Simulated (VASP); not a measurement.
Input of a VASP 6.6.1 run:

Contents of POSCAR:

```
PbO
1.0
    3.1793716484      0.0000000000      0.0000000000
    0.0000000000      3.1793716484      0.0000000000
    0.0000000000      0.0000000000      3.1793716484
Pb O
1 1
Direct
    0.0000000000      0.0000000000      0.0000000000
    0.5000000000      0.5000000000      0.5000000000
```

The input INCAR.step1:

```
SYSTEM = PbO
ALGO = Normal ; EDIFF = 1E-5
ENCUT = 520 ; GGA = PE
ISIF = 2 ; ISMEAR = 0
LASPH = .TRUE. ; LCHARG = .FALSE.
LREAL = .FALSE. ; LWAVE = .TRUE.
NBANDS = 17 ; NELM = 80
PREC = Accurate ; SIGMA = 0.01
```

File INCAR.step2:

```
SYSTEM = PbO
ALGO = Normal ; EDIFF = 1E-7
ENCUT = 520 ; GGA = PE
HFSCREEN = 0.2079 ; ISIF = 2
ISMEAR = 0 ; ISTART = 1
LASPH = .TRUE. ; LCHARG = .FALSE.
LHFCALC = .TRUE. ; LREAL = .FALSE.
LWAVE = .FALSE. ; NBANDS = 17
NELM = 80 ; PREC = Accurate
PRECFOCK = Normal ; SIGMA = 0.01
```

File KPOINTS:

```
k-points
0
G
  4 4 4
  0 0 0
```

Potentials or basis: VASP PAW PBE potentials, release 64 (Pb_d, O).

Launch:

```console
$ cat potpaw_PBE.64/Pb_d/POTCAR potpaw_PBE.64/O/POTCAR > POTCAR
$ cp INCAR.step1 INCAR
$ mpirun -np 1 vasp_std > vasp.out
$ cp INCAR.step2 INCAR
$ mpirun -np 1 vasp_std > vasp.out
```

Question: What does it give for the pressure?

Answer: -1.2 GPa.

Question: Predict the band gap on the k mesh.

Answer: 0.39 eV.

Caveat: the k points lie up to 0.49 Å⁻¹ apart; the structure was generated, so it needn't be the stable form of PbO; the PAW data sets were made with another functional, which shifts forces and pressure a little; spin-orbit coupling is left out, which moves the levels of the heavy elements. A k mesh can miss the band edges.

Cost: the HSE06 single point behind this (2 atoms in its input) took 2.9 min of wall time on one MPI rank of Intel Xeon 6975P-C (Granite Rapids). The host was shared, so the time is rough.
